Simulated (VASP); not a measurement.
# NiC (P1) in VASP: further runs

The runs below take NiC through single point, with PBE.

All numbers are computed with VASP 6.6.1; they aren't measurements. Logs are shortened: lines on timing, memory, paths and dates and some standing lists are left out, and cuts for length are marked.

### 1 The cell of the first run

The typed cell holds 8 atoms: a = 4.711 Å, b = 4.711 Å, c = 2.356 Å, α = 90.00°, β = 90.00°, γ = 90.00°.

### 2 Single point, PBE, collinear spin, ferrimagnetic start

INCAR reads:

```
SYSTEM = NiC
  ALGO = Normal
  EDIFF = 1E-6
  ENCUT = 600
  GGA = PE
  GGA_COMPAT = .False.
  ISIF = 2
  ISMEAR = -1
  ISPIN = 2
  LASPH = .True.
  LCHARG = .False.
  LMAXMIX = 4
  LORBIT = 11
  LREAL = .False.
  LWAVE = .False.
  MAGMOM = -2 2 2 2 0 0 0 0
  NBANDS = 42
  NELM = 200
  PREC = Accurate
  SIGMA = 0.1
```

KPOINTS reads:

```
k-points
0
Gamma
  1 1 1
  0 0 0
```

POSCAR reads:

```
NiC
1.0
    4.7111781970      0.0000000000      0.0000000000
    0.0000000000      4.7111781970      0.0000000000
    0.0000000000      0.0000000000      2.3555890980
Ni C
4 4
Direct
    0.0090332900     -0.0016368800      0.0190463200
    0.0088668300      0.4997378900      0.0066941800
    0.4960688500     -0.0043188200      0.0308102800
    0.5017201600      0.5035390600      0.0235235800
    0.2412037600      0.2420644900      0.5179488400
    0.2461024500      0.7640768800      0.5244227000
    0.7472293800      0.2450069100      0.5271514000
    0.7550301800      0.7511383300      0.5106380000
```

Potentials or basis: VASP PAW PBE potentials, release 64 (Ni, C).

Started as:

```sh
> cat potpaw_PBE.64/Ni/POTCAR potpaw_PBE.64/C/POTCAR > POTCAR
> mpirun -np 1 vasp_gam > vasp.out
```

OUTCAR:

```text
SYSTEM = NiC
   EDIFF = 1E-6
   ENCUT = 600
   GGA = PE
   ISIF = 2
   ISMEAR = -1
   ISPIN = 2
   LASPH = .True.
   LORBIT = 11
   LREAL = .False.
   NELM = 200
   PREC = Accurate

 ion  position               nearest neighbor table
   1  0.009  0.998  0.019-   6 1.96   6 1.97   5 1.97   5 1.98   8 2.03   7 2.05   8 2.05   7 2.07
                             3 2.29   2 2.35   2 2.36   3 2.42
   2  0.009  0.500  0.007-   5 2.00   6 2.02   5 2.03   8 2.05   7 2.06   8 2.06   6 2.07   7 2.11
                             4 2.32   1 2.35   1 2.36   4 2.39
   3  0.496  0.996  0.031-   6 1.98   6 2.00   8 2.02   5 2.03   7 2.04   7 2.05   5 2.06   8 2.08
                             1 2.29   4 2.32   4 2.39   1 2.42
   4  0.502  0.504  0.024-   8 2.03   7 2.05   7 2.06   8 2.06   6 2.08   6 2.09   5 2.09   5 2.11
                             3 2.32   2 2.32   2 2.39   3 2.39
   5  0.241  0.242  0.518-   1 1.97   1 1.98   2 2.00   3 2.03   2 2.03   3 2.06   4 2.09   4 2.11

   6  0.246  0.764  0.524-   1 1.96   1 1.97   3 1.98   3 2.00   2 2.02   2 2.07   4 2.08   4 2.09

   7  0.747  0.245  0.527-   3 2.04   3 2.05   4 2.05   1 2.05   4 2.06   2 2.06   1 2.07   2 2.11

   8  0.755  0.751  0.511-   3 2.02   4 2.03   1 2.03   2 2.05   1 2.05   2 2.06   4 2.06   3 2.08

  LATTYP: Found a simple tetragonal cell.
 ALAT       =     4.7111781970
 C/A-ratio  =     0.4999999999

  Lattice vectors:

 A1 = (   4.7111781970,   0.0000000000,   0.0000000000)
 A2 = (   0.0000000000,   4.7111781970,   0.0000000000)
 A3 = (   0.0000000000,   0.0000000000,   2.3555890980)

Analysis of symmetry for initial positions (statically):
=====================================================================
 Subroutine PRICEL returns:
 Original cell was already a primitive cell.

 Routine SETGRP: Setting up the symmetry group for a
 simple tetragonal supercell.

 Subroutine GETGRP returns: Found  1 space group operations
 (whereof  1 operations were pure point group operations)
 out of a pool of 16 trial point group operations.

The static configuration has the point symmetry C_1 .

Analysis of symmetry for dynamics (positions and initial velocities):
=====================================================================
 Subroutine PRICEL returns:
 Original cell was already a primitive cell.

 Routine SETGRP: Setting up the symmetry group for a
 simple tetragonal supercell.

 Subroutine GETGRP returns: Found  1 space group operations
 (whereof  1 operations were pure point group operations)
 out of a pool of 16 trial point group operations.

The dynamic configuration has the point symmetry C_1 .

[... 145 lines left out ...]
  ---------------------------------------------------
  free energy    TOTEN  =       -45.97999931 eV

  energy without entropy =      -45.55587604  energy(sigma->0) =      -45.76793767

 E-fermi :  14.5834     XC(G=0): -14.8482

 val. band max:       14.4814463860   @ k =   0.0000   0.0000   0.0000
 cond. band min:      14.6872778382   @ k =   0.0000   0.0000   0.0000
 fundamental gap:      0.2058314522
 Fermi energy:        14.5834385665

 spin component 1

 k-point     1 :       0.0000    0.0000    0.0000
  band No.  band energies     occupation
      1      -4.2513      1.00000
      2       0.0825      1.00000
      3       0.1102      1.00000
      4       1.6737      1.00000
      5       3.1869      1.00000
      6       3.1961      1.00000
[... 32 lines left out ...]
     39      28.8419      0.00000
     40      29.0081      0.00000
 Fermi energy:        14.5834385665

 spin component 2

 k-point     1 :       0.0000    0.0000    0.0000
  band No.  band energies     occupation
      1      -4.2507      1.00000
      2       0.0832      1.00000
      3       0.1112      1.00000
      4       1.6746      1.00000
      5       3.1872      1.00000
      6       3.1961      1.00000
[... 32 lines left out ...]
     39      28.8424      0.00000
     40      29.0080      0.00000
 [bands above 40 left out]

------------------------ aborting loop because EDIFF is reached ----------------------------------------

  FORCE on cell =-STRESS in cart. coord.  units (eV):
  Direction    XX          YY          ZZ          XY          YZ          ZX
  --------------------------------------------------------------------------------------
  -------------------------------------------------------------------------------------
  Total       38.4418426     38.4518144      6.8251679     -0.1510073      0.2615156      0.3622630
  in kB     1178.0295378   1178.3351187    209.1535896     -4.6275376      8.0140035     11.1013547
  external PRESSURE =     855.1727487 kB  Pullay stress =       0.0000000 kB

 VOLUME and BASIS-vectors are now :
 -----------------------------------------------------------------------------
  energy-cutoff  :      600.00
  volume of cell :       52.28
      direct lattice vectors                 reciprocal lattice vectors
     4.711178197  0.000000000  0.000000000     0.212261128  0.000000000  0.000000000
     0.000000000  4.711178197  0.000000000     0.000000000  0.212261128  0.000000000
     0.000000000  0.000000000  2.355589098     0.000000000  0.000000000  0.424522257

 POSITION                                       TOTAL-FORCE (eV/Angst)
 -----------------------------------------------------------------------------------
      0.04256      4.70347      0.04487         2.719563     -1.119119     -0.080947
      0.04177      2.35435      0.01577         2.657505      0.689848     -1.212790
      2.33707      4.69083      0.07258        -3.217735     -2.045101      1.086155
      2.36369      2.37226      0.05541        -1.532792      2.163449      0.131987
      1.13635      1.14041      1.22007        -0.014059      0.897388     -0.193200
      1.15943      3.59970      1.23532         0.101620     -0.731517      0.161276
      3.52033      1.15427      1.24175        -0.173797      0.527350      0.045730
      3.55708      3.53875      1.20285        -0.540305     -0.382297      0.061790
 -----------------------------------------------------------------------------------
    total drift:                               -0.000422      0.000039      0.000012

  FREE ENERGIE OF THE ION-ELECTRON SYSTEM (eV)
  ---------------------------------------------------
  free  energy   TOTEN  =       -45.9799993096 eV

  energy  without entropy=      -45.5558760401  energy(sigma->0) =      -45.76793767

 total charge

# of ion       s       p       d       tot
------------------------------------------
    1        0.717   0.828   8.835  10.380
    2        0.687   0.760   8.794  10.241
    3        0.701   0.794   8.809  10.305
    4        0.675   0.733   8.774  10.183
    5        0.827   1.480   0.000   2.306
    6        0.831   1.476   0.000   2.307
    7        0.819   1.476   0.000   2.295
    8        0.823   1.475   0.000   2.298
--------------------------------------------------
tot          6.081   9.022  35.213  50.315

 magnetization (x)

# of ion       s       p       d       tot
------------------------------------------
    1        0.000   0.000   0.000   0.000
    2        0.000   0.000   0.001   0.001
    3        0.000   0.000   0.000   0.001
    4        0.000   0.000   0.001   0.001
    5        0.000   0.000   0.000   0.000
    6        0.000   0.000   0.000   0.000
    7        0.000   0.000   0.000   0.000
    8        0.000   0.000   0.000   0.000
--------------------------------------------------
tot          0.000   0.002   0.002   0.004
```

Wall time 3.8 min (1 thread of Intel Xeon 8259CL, shared host); peak memory 0.19 GiB.

Results:

* Free energy: -45.9800 eV
* Pressure: 85.5 GPa
* Largest force: 3.964 eV/Å
* Band gap on the k mesh: 0.21 eV
* Net moment: 0.00 μB per cell
* Valence electrons inside the program's atomic spheres: Ni 10.38, 10.24, 10.30, 10.18; C 2.31, 2.29, 2.30

Forces in eV/Å, atoms in the order of the input:
```
Ni   2.720 -1.119 -0.081
Ni   2.658  0.690 -1.213
Ni  -3.218 -2.045  1.086
Ni  -1.533  2.163  0.132
C   -0.014  0.897 -0.193
C    0.102 -0.732  0.161
C   -0.174  0.527  0.046
C   -0.540 -0.382  0.062
```

Caveat: the k points lie up to 2.67 Å⁻¹ apart; the starting moments collapsed, and a magnetic state may lie lower; forces of over 1 eV/Å act on the atoms, so gaps and moduli don't describe the material at rest.

### 3 Single point, PBE, collinear spin, ferrimagnetic start

INCAR reads:

```
PREC = Accurate
ENCUT = 600
EDIFF = 1E-6
ISMEAR = -1
SIGMA = 0.1
LREAL = False
LASPH = True
NELM = 200
ALGO = Normal
ISIF = 2
LWAVE = False
LCHARG = False
ISPIN = 2
MAGMOM = -1 1 1 1 0 0 0 0
LORBIT = 11
LMAXMIX = 4
GGA = PE
NBANDS = 42
GGA_COMPAT = False
```

KPOINTS reads:

```
regular mesh
0
Gamma
  1 1 1
```

POSCAR is that of step 2.

Potentials or basis: VASP PAW PBE potentials, release 64 (Ni, C).

Started as:

```sh
> cat potpaw_PBE.64/Ni/POTCAR potpaw_PBE.64/C/POTCAR > POTCAR
> mpirun -np 1 vasp_gam > vasp.out
```

Run time: 2.7 min. Hardware: 1 thread of Intel Xeon 8259CL, shared host; peak memory 0.2 GiB.

The run converged. Its results:

```
Free energy                                           : -45.9801 eV
Pressure                                              : 86.1 GPa
Largest force                                         : 3.957 eV/Å
Band gap on the k mesh                                : 0.19 eV
Net moment                                            : 0.02 μB per cell
Valence electrons inside the program's atomic spheres : Ni 10.38, 10.24, 10.31, 10.18; C 2.31, 2.29, 2.30
```

Forces on the atoms (eV/Å):
```
Ni   2.711 -1.118 -0.079
Ni   2.654  0.689 -1.213
Ni  -3.210 -2.042  1.085
Ni  -1.527  2.162  0.131
C   -0.014  0.898 -0.193
C    0.102 -0.732  0.161
C   -0.175  0.529  0.046
C   -0.541 -0.385  0.062
```

Stress tensor (GPa, compression positive):
```
118.51  -0.46   1.10
 -0.46 118.50   0.79
  1.10   0.79  21.27
```

Levels at points of the mesh, in eV from the valence-band top:
Spin up:
```
           k point  band 26  band 27  band 28  band 29  band 30  band 31
(0.00, 0.00, 0.00)    -0.22    -0.12    -0.02     0.21     0.25     0.84
```
Spin down:
| k point | band 25 | band 26 | band 27 | band 28 | band 29 | band 30 | band 31 | band 32 |
| --- | --- | --- | --- | --- | --- | --- | --- | --- |
| (0.00, 0.00, 0.00) | -0.52 | -0.21 | -0.12 | 0.00 | 0.19 | 0.28 | 0.84 | 2.47 |

Caveat: the k points lie up to 2.67 Å⁻¹ apart; forces of over 1 eV/Å act on the atoms, so gaps and moduli don't describe the material at rest. A k mesh can miss the band edges.

### 4 Single point, PBE, collinear spin, ferrimagnetic start

INCAR reads:

```
ALGO = Normal ; EDIFF = 1E-6
ENCUT = 600 ; GGA = PE
GGA_COMPAT = False ; ISIF = 2
ISMEAR = -1 ; ISPIN = 2
LASPH = True ; LCHARG = False
LMAXMIX = 4 ; LORBIT = 11
LREAL = False ; LWAVE = False
MAGMOM = -2 2 2 2 0 0 0 0 ; NBANDS = 42
NELM = 200 ; PREC = Accurate
SIGMA = 0.1
```

KPOINTS reads:

```
k-points
0
Gamma
  1 1 1
```

POSCAR is that of step 3.

Started as:

```sh
> cat potpaw_PBE.64/Ni/POTCAR potpaw_PBE.64/C/POTCAR > POTCAR
> mpirun -np 1 vasp_gam > vasp.out
```

Wall time 3 min (1 thread of Intel Xeon 8259CL, shared host); peak memory 0.2 GiB.

The run converged. Its results:

| Property | Result |
| --- | --- |
| Free energy | -45.9800 eV |
| Pressure | 85.5 GPa |
| Largest force | 3.964 eV/Å |
| Band gap on the k mesh | 0.21 eV |
| Net moment | 0.00 μB per cell |
| Valence electrons inside the program's atomic spheres | Ni 10.38, 10.24, 10.30, 10.18; C 2.31, 2.29, 2.30 |

Forces on the atoms (eV/Å):
```
Ni   2.720 -1.119 -0.081
Ni   2.658  0.690 -1.213
Ni  -3.218 -2.045  1.086
Ni  -1.533  2.163  0.132
C   -0.014  0.897 -0.193
C    0.102 -0.732  0.161
C   -0.174  0.527  0.046
C   -0.540 -0.382  0.062
```

Stress tensor (GPa, compression positive):
```
117.80  -0.46   1.11
 -0.46 117.83   0.80
  1.11   0.80  20.92
```

Levels at points of the mesh, in eV from the valence-band top:
Spin up:
```
           k point  band 25  band 26  band 27  band 28  band 29  band 30  band 31  band 32
(0.00, 0.00, 0.00)    -0.51    -0.21    -0.11     0.00     0.21     0.27     0.85     2.46
```
Spin down:
```tsv
k point	band 26	band 27	band 28	band 29	band 30	band 31
(0.00, 0.00, 0.00)	-0.20	-0.11	0.00	0.21	0.27	0.85
```

Caveat: the k points lie up to 2.67 Å⁻¹ apart; the starting moments collapsed, and a magnetic state may lie lower; forces of over 1 eV/Å act on the atoms, so gaps and moduli don't describe the material at rest.
